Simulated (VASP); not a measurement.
# ZnS (P3m1) in VASP: relaxation of cell and atoms with LDA

Aim: the relaxation of cell and atoms of ZnS with LDA.

Everything below comes from runs of VASP 6.6.1. Logs are shortened: lines on timing, memory, paths and dates and some standing lists are left out, and cuts for length are marked.

## 1. The cell of the first run

Symmetry: P3m1, No. 156, trigonal system. Conventional cell: a = 3.848 Å, b = 3.848 Å, c = 25.164 Å, α = 90.00°, β = 90.00°, γ = 120.00°. Zn (site symmetry 3m) has 4 S at 2.36 Å within 3.1 Å. Within 3.1 Å of Zn (site symmetry 3m) lie 4 S at 2.36 Å. Within 3.1 Å of Zn (site symmetry 3m) lie 4 S at 2.36 Å. Zn (site symmetry 3m) has 4 S at 2.36 Å within 3.1 Å. Zn (site symmetry 3m) has 4 S at 2.36 Å within 3.1 Å. Within 3.1 Å of Zn (site symmetry 3m) lie 4 S at 2.36 Å. Zn (site symmetry 3m) has 4 S at 2.36 Å within 3.1 Å. Within 3.1 Å of Zn (site symmetry 3m) lie 4 S at 2.36 Å.

## 2. Relaxation of cell and atoms, LDA

Contents of INCAR:

```
SYSTEM = ZnS
PREC     = Accurate       ! precision mode
ENCUT    = 600            ! plane-wave cutoff, eV
EDIFF    = 1E-6           ! SCF threshold, eV
ISMEAR   = 0              ! smearing method
SIGMA    = 0.02           ! smearing width, eV
LREAL    = Auto         
LASPH    = .TRUE.         ! aspherical terms in the spheres
NELM     = 60             ! most SCF steps
ALGO     = Normal         ! electronic algorithm
ISIF     = 3              ! what is computed and relaxed
LWAVE    = .FALSE.        ! write WAVECAR
LCHARG   = .FALSE.        ! write CHGCAR
GGA      = CA             ! functional
IBRION   = 2              ! ionic algorithm
NSW      = 70             ! ionic steps
EDIFFG   = -0.005         ! ionic threshold
LUSENCCL = .FALSE.
```

Contents of KPOINTS:

```
regular mesh
0
G
  9 9 2
  0 0 0
```

Contents of POSCAR:

```
ZnS
1.0
    3.8480667447      0.0000000000      0.0000000000
   -1.9240333724      3.3325235564      0.0000000000
    0.0000000000      0.0000000000     25.1641273726
Zn S
8 8
Direct
    0.3333333333      0.6666666667      0.1251575805
    0.0000000000      0.0000000000      0.0002629988
    0.6666666667      0.3333333333      0.6248324128
    0.6666666667      0.3333333333      0.8751883799
    0.0000000000      0.0000000000      0.7499146680
    0.3333333333      0.6666666667      0.4999181651
    0.0000000000      0.0000000000      0.3749978192
    0.6666666667      0.3333333333      0.2500776406
    0.6666666667      0.3333333333      0.3437595424
    0.6666666667      0.3333333333      0.7185047822
    0.3333333333      0.6666666667      0.2188391397
    0.0000000000      0.0000000000      0.8437460590
    0.6666666667      0.3333333333      0.9690014796
    0.0000000000      0.0000000000      0.0939209455
    0.3333333333      0.6666666667      0.5935995606
    0.0000000000      0.0000000000      0.4686798261
```

Potentials or basis: VASP PAW LDA potentials, release 64 (Zn, S).

Started as:

```sh
cat potpaw_LDA.64/Zn/POTCAR potpaw_LDA.64/S/POTCAR > POTCAR
mpirun -np 1 vasp_std > vasp.out
```

OUTCAR:

```text
SYSTEM = ZnS
   PREC = Accurate
   ENCUT = 600
   EDIFF = 1E-6
   ISMEAR = 0
   LREAL = Auto
   LASPH = .TRUE.
   NELM = 60
   ISIF = 3
   GGA = CA
   IBRION = 2
   NSW = 70
   EDIFFG = -0.005

 ion  position               nearest neighbor table
   1  0.333  0.667  0.125-  14 2.36  14 2.36  14 2.36  11 2.36
   2  0.000  0.000  0.000-  14 2.36  13 2.36  13 2.36  13 2.36
   3  0.667  0.333  0.625-  15 2.36  15 2.36  15 2.36  10 2.36
   4  0.667  0.333  0.875-  12 2.36  12 2.36  12 2.36  13 2.36
   5  0.000  0.000  0.750-  10 2.36  10 2.36  10 2.36  12 2.36
   6  0.333  0.667  0.500-  16 2.36  16 2.36  16 2.36  15 2.36
[... 8 lines left out ...]
  15  0.333  0.667  0.594-   3 2.36   3 2.36   3 2.36   6 2.36
  16  0.000  0.000  0.469-   6 2.36   6 2.36   6 2.36   7 2.36

  LATTYP: Found a hexagonal cell.
 ALAT       =     3.8480667447
 C/A-ratio  =     6.5394207123

  Lattice vectors:

 A1 = (   3.8480667447,   0.0000000000,   0.0000000000)
 A2 = (  -1.9240333724,   3.3325235564,   0.0000000000)
 A3 = (   0.0000000000,   0.0000000000,  25.1641273726)

Analysis of symmetry for initial positions (statically):
=====================================================================
 Subroutine PRICEL returns:
 Original cell was already a primitive cell.

 Routine SETGRP: Setting up the symmetry group for a
 hexagonal supercell.

 Subroutine GETGRP returns: Found  6 space group operations
 (whereof  6 operations were pure point group operations)
 out of a pool of 24 trial point group operations.

The static configuration has the point symmetry C_3v.

Analysis of symmetry for dynamics (positions and initial velocities):
=====================================================================
 Subroutine PRICEL returns:
 Original cell was already a primitive cell.

 Routine SETGRP: Setting up the symmetry group for a
 hexagonal supercell.

 Subroutine GETGRP returns: Found  6 space group operations
 (whereof  6 operations were pure point group operations)
 out of a pool of 24 trial point group operations.

The dynamic configuration has the point symmetry C_3v.

 Subroutine INISYM returns: Found  6 space group operations
 (whereof  6 operations are pure point group operations),
 and found     1 'primitive' translations

----------------------------------------------------------------------------------------

                                     Primitive cell

  volume of cell :     322.6991

  direct lattice vectors                    reciprocal lattice vectors
     3.848066745  0.000000000  0.000000000     0.259870752  0.150036449 -0.000000000
    -1.924033372  3.332523556  0.000000000     0.000000000  0.300072898  0.000000000
     0.000000000  0.000000000 25.164127373     0.000000000 -0.000000000  0.039739109

  length of vectors
     3.848066745  3.848066745 25.164127373     0.300072898  0.300072898  0.039739109

  position of ions in fractional coordinates (direct lattice)
     0.333333333  0.666666667  0.125157581
     0.000000000  0.000000000  0.000262999
     0.666666667  0.333333333  0.624832413
     0.666666667  0.333333333  0.875188380
     0.000000000  0.000000000  0.749914668
     0.333333333  0.666666667  0.499918165
[... 8 lines left out ...]
     0.333333333  0.666666667  0.593599561
     0.000000000  0.000000000  0.468679826

  ion indices of the primitive-cell ions
   primitive index   ion index
                 1           1
                 2           2
                 3           3
                 4           4
                 5           5
                 6           6
[... 8 lines left out ...]
                15          15
                16          16

----------------------------------------------------------------------------------------

 KPOINTS: regular mesh

Automatic generation of k-mesh.
 Grid dimensions read from file:
 generate k-points for:    9    9    2

 Generating k-lattice:

  Cartesian coordinates                     Fractional coordinates (reciprocal lattice)
     0.028874528  0.016670717 -0.000000000     0.111111111  0.000000000  0.000000000
     0.000000000  0.033341433  0.000000000     0.000000000  0.111111111  0.000000000
     0.000000000 -0.000000000  0.019869554     0.000000000  0.000000000  0.500000000

  Length of vectors
     0.033341433  0.033341433  0.019869554

  Shift w.r.t. Gamma in fractional coordinates (k-lattice)
     0.000000000  0.000000000  0.000000000

 Subroutine IBZKPT returns following result:
 ===========================================

 Found     24 irreducible k-points:

 Following reciprocal coordinates:
            Coordinates               Weight
  0.000000  0.000000  0.000000      1.000000
  0.111111  0.000000  0.000000      6.000000
  0.222222  0.000000  0.000000      6.000000
  0.333333  0.000000  0.000000      6.000000
  0.444444  0.000000  0.000000      6.000000
  0.111111  0.111111  0.000000      6.000000
[... 16 lines left out ...]
  0.333333  0.222222  0.500000     12.000000
  0.333333  0.333333  0.500000      2.000000
   k-points           NKPTS =     24   k-points in BZ     NKDIM =     24   number of bands    NBANDS=     86
   number of dos      NEDOS =    301   number of ions     NIONS =     16
   total plane-waves  NPLWV = 215040
   dimension x,y,z NGX =    32 NGY =   32 NGZ =  210
   dimension x,y,z NGXF=    64 NGYF=   64 NGZF=  420
   ions per type =               8   8
   NGX,Y,Z   is equivalent  to a cutoff of  13.82, 13.82, 13.87 a.u.
   NGXF,Y,Z  is equivalent  to a cutoff of  27.65, 27.65, 27.75 a.u.
 SYSTEM =  ZnS
   PREC   = accura    normal or accurate (medium, high low for compatibility)
   ISTART =      0    job   : 0-new  1-cont  2-samecut
   ICHARG =      2    charge: 1-file 2-atom 10-const
   ISPIN  =      1    spin polarized calculation?
   LNONCOLLINEAR =      F non collinear calculations
   LSORBIT =      F    spin-orbit coupling
   LASPH  =      T    aspherical Exc in radial PAW
   ENCUT  =  600.0 eV  44.10 Ry    6.64 a.u.   7.69  7.69 50.26*2*pi/ulx,y,z
   NELM   =     60;   NELMIN=  2; NELMDL= -5     # of ELM steps
   EDIFF  = 0.1E-05   stopping-criterion for ELM
   LREAL  =      T    real-space projection
   EDIFFG = -.5E-02   stopping-criterion for IOM
   NSW    =     70    number of steps for IOM
   IBRION =      2    ionic relax: 0-MD 1-quasi-New 2-CG
   NFREE  =      1    steps in history (QN), initial steepest desc. (CG)
   ISIF   =      3    stress and relaxation
   ISYM   =      2    0-nonsym 1-usesym 2-fastsym
   POTIM  = 0.5000    time-step for ionic-motion
   TEBEG  =    0.0;   TEEND  =   0.0 temperature during run
   PSTRESS=    0.0 pullay stress
   NELECT =     144.0000    total number of electrons
   NUPDOWN=      -1.0000    fix difference up-down
   EMIN   =  10.00;   EMAX   =-10.00  energy-range for DOS
   EFERMI =   0.00;   METHOD = LEGACY
   ISMEAR =     0;   SIGMA  =   0.02  broadening in eV -4-tet -1-fermi 0-gaus
   EFERMI_NEDOS =   21; number of points for ismear=-14 and -15
   IALGO  =     38    algorithm
   IMIX   =      4    mixing-type and parameters
     AMIX     =   0.40;   BMIX     =  1.00
     AMIX_MAG =   1.60;   BMIX_MAG =  1.00
  volume/ion in A,a.u.               =      20.17       136.11
  Fermi-wavevector in a.u.,A,eV,Ry     =   1.251017  2.364079 21.293699  1.565043
  Thomas-Fermi vector in A             =   2.384984
   LORBIT       =      0    0 simple, 1 ext, 2 COOP (PROOUT), +10 PAW based schemes
   GGA     = CA    functional components
   LHFCALC =     F    Hartree Fock is set to
   AEXX    =    0.0000 exact exchange contribution
   IVDW    =     0    specifies the selected vdW correction
   LEPSILON=     F    determine dielectric tensor
   LRPA    =     F    only Hartree local field effects (RPA)
 conjugate gradient relaxation of ions
 non-spin polarized calculation
 Gauss-broadening in eV      SIGMA  =   0.02
  energy-cutoff  :      600.00
  volume of cell :      322.70
 maximum number of plane-waves:     10835
 NGX is ok and might be reduce to    32

--------------------------------------- Ionic step        1  -------------------------------------------

 number of electron     144.0000005 magnetization

 Free energy of the ion-electron system (eV)
  ---------------------------------------------------
  ext. energy  EPLUGINS =         0.00000000
  ---------------------------------------------------
  free energy    TOTEN  =       -65.18929892 eV

  energy without entropy =      -65.18929892  energy(sigma->0) =      -65.18929892

 E-fermi :   1.8088     XC(G=0):  -9.9368

 val. band max:        1.7254651154   @ k =   0.0000   0.0000   0.0000
 cond. band min:       3.5297077873   @ k =   0.0000   0.0000   0.0000
 fundamental gap:      1.8042426718
 Fermi energy:         1.8087731087

 k-point     1 :       0.0000    0.0000    0.0000
  band No.  band energies     occupation
      1     -11.2385      2.00000
      2     -11.1253      2.00000
      3     -11.1206      2.00000
      4     -10.8226      2.00000
      5     -10.8223      2.00000
      6     -10.4845      2.00000
[... 2077 lines left out ...]
     83       7.8083      0.00000
     84       7.8094      0.00000
 [bands above 84 left out]

------------------------ aborting loop because EDIFF is reached ----------------------------------------

  FORCE on cell =-STRESS in cart. coord.  units (eV):
  Direction    XX          YY          ZZ          XY          YZ          ZX
  --------------------------------------------------------------------------------------
  -------------------------------------------------------------------------------------
  Total      -11.6062579    -11.6062579    -11.6185094      0.0000000      0.0000000      0.0000000
  in kB      -57.6242251    -57.6242251    -57.6850531      0.0000000      0.0000000      0.0000000
  external PRESSURE =     -57.6445011 kB  Pullay stress =       0.0000000 kB
[... 335 lines left out ...]
  energy  without entropy=      -65.6621010544  energy(sigma->0) =      -65.66210105

--------------------------------------- Ionic step        8  -------------------------------------------

 number of electron     143.9999995 magnetization

 Free energy of the ion-electron system (eV)
  ---------------------------------------------------
  ext. energy  EPLUGINS =         0.00000000
  ---------------------------------------------------
  free energy    TOTEN  =       -65.66210926 eV

  energy without entropy =      -65.66210926  energy(sigma->0) =      -65.66210926

 E-fermi :   2.6282     XC(G=0): -10.3002

 val. band max:        2.4866418221   @ k =   0.0000   0.0000   0.0000
 cond. band min:       4.6483235600   @ k =   0.0000   0.0000   0.0000
 fundamental gap:      2.1616817379
 Fermi energy:         2.6282301889

 k-point     1 :       0.0000    0.0000    0.0000
  band No.  band energies     occupation
      1     -11.0449      2.00000
      2     -10.9155      2.00000
      3     -10.9103      2.00000
      4     -10.5665      2.00000
      5     -10.5663      2.00000
      6     -10.1706      2.00000
[... 2077 lines left out ...]
     83       8.8014      0.00000
     84       8.8021      0.00000
 [bands above 84 left out]

------------------------ aborting loop because EDIFF is reached ----------------------------------------

  FORCE on cell =-STRESS in cart. coord.  units (eV):
  Direction    XX          YY          ZZ          XY          YZ          ZX
  --------------------------------------------------------------------------------------
  -------------------------------------------------------------------------------------
  Total       -0.0503811     -0.0503811      0.0124156      0.0000000     -0.0000000      0.0000000
  in kB       -0.2707262     -0.2707262      0.0667160      0.0000000     -0.0000000      0.0000000
  external PRESSURE =      -0.1582455 kB  Pullay stress =       0.0000000 kB
[... 31 lines left out ...]
  FREE ENERGIE OF THE ION-ELECTRON SYSTEM (eV)
  ---------------------------------------------------
  free  energy   TOTEN  =       -65.6621092628 eV

  energy  without entropy=      -65.6621092628  energy(sigma->0) =      -65.66210926

 reached required accuracy - stopping structural energy minimisation
```

It took 22 min on 1 × NVIDIA H100 80GB with 1 thread of AMD EPYC 7R13 (Zen 3), shared host; peak memory 1.8 GiB.

What came out:

```
Free energy                           : -65.6621 eV
Relaxed volume                        : 18.63 Å³/atom
Relaxed cell                          : a = 3.748 Å, b = 3.748 Å, c = 24.513 Å, α = 90.00°, β = 90.00°, γ = 120.00°
Space group after relaxing (to 0.1 Å) : P3m1 (No. 156)
Energy gained by relaxing             : 29.6 meV/atom
Ionic steps                           : 8
Pressure after relaxing               : 0.0 GPa
Largest force after relaxing          : 0.004 eV/Å
Band gap on the k mesh                : 2.16 eV
```

Forces in eV/Å, atoms in the order of the input:
```
Zn   0.000  0.000  0.002
Zn   0.000  0.000  0.002
Zn   0.000  0.000  0.000
Zn   0.000  0.000 -0.001
Zn   0.000  0.000 -0.001
Zn   0.000  0.000  0.001
Zn   0.000  0.000  0.001
Zn   0.000  0.000  0.002
S    0.000  0.000  0.000
S    0.000  0.000 -0.003
S    0.000  0.000  0.000
S    0.000  0.000 -0.004
S    0.000  0.000 -0.001
S    0.000  0.000  0.002
S    0.000  0.000 -0.001
S    0.000  0.000  0.000
```

The path:
```
step  energy change (eV)  largest force (eV/Å)  pressure (GPa)  volume (Å³)
   1              0.0000                0.0069           -5.76       322.70
   2             -0.4101                0.0161            2.45       289.98
   3             -0.4728                0.0085           -0.03       298.07
   4             -0.4725                0.0097            0.13       297.59
   5             -0.4728                0.0052           -0.01       298.21
   6             -0.4728                0.0058           -0.01       298.18
   7             -0.4728                0.0063            0.00       298.16
   8             -0.4728                0.0040           -0.02       298.16
```

Final structure:
```yaml
crystal:
  lattice:
    - [3.74769, 0.00000, 0.00000]
    - [-1.87384, 3.24559, 0.00000]
    - [0.00000, 0.00000, 24.51268]
  atoms:
    - { symbol: Zn, position: [0.33333, 0.66667, 0.12517] }
    - { symbol: Zn, position: [0.00000, 0.00000, 0.00029] }
    - { symbol: Zn, position: [0.66667, 0.33333, 0.62484] }
    - { symbol: Zn, position: [0.66667, 0.33333, 0.87520] }
    - { symbol: Zn, position: [0.00000, 0.00000, 0.74990] }
    - { symbol: Zn, position: [0.33333, 0.66667, 0.49993] }
    - { symbol: Zn, position: [0.00000, 0.00000, 0.37501] }
    - { symbol: Zn, position: [0.66667, 0.33333, 0.25009] }
    - { symbol: S, position: [0.66667, 0.33333, 0.34375] }
    - { symbol: S, position: [0.66667, 0.33333, 0.71849] }
    - { symbol: S, position: [0.33333, 0.66667, 0.21883] }
    - { symbol: S, position: [0.00000, 0.00000, 0.84373] }
    - { symbol: S, position: [0.66667, 0.33333, 0.96899] }
    - { symbol: S, position: [0.00000, 0.00000, 0.09392] }
    - { symbol: S, position: [0.33333, 0.66667, 0.59359] }
    - { symbol: S, position: [0.00000, 0.00000, 0.46867] }
```

Levels at points of the mesh, in eV from the valence-band top:
```csv
k point,band 70,band 71,band 72,band 73,band 74,band 75
"(0.00, 0.00, 0.00)",-0.02,0.00,0.00,2.16,2.99,3.05
"(0.00, 0.00, 0.50)",-0.05,-0.04,-0.04,2.45,2.50,3.12
```
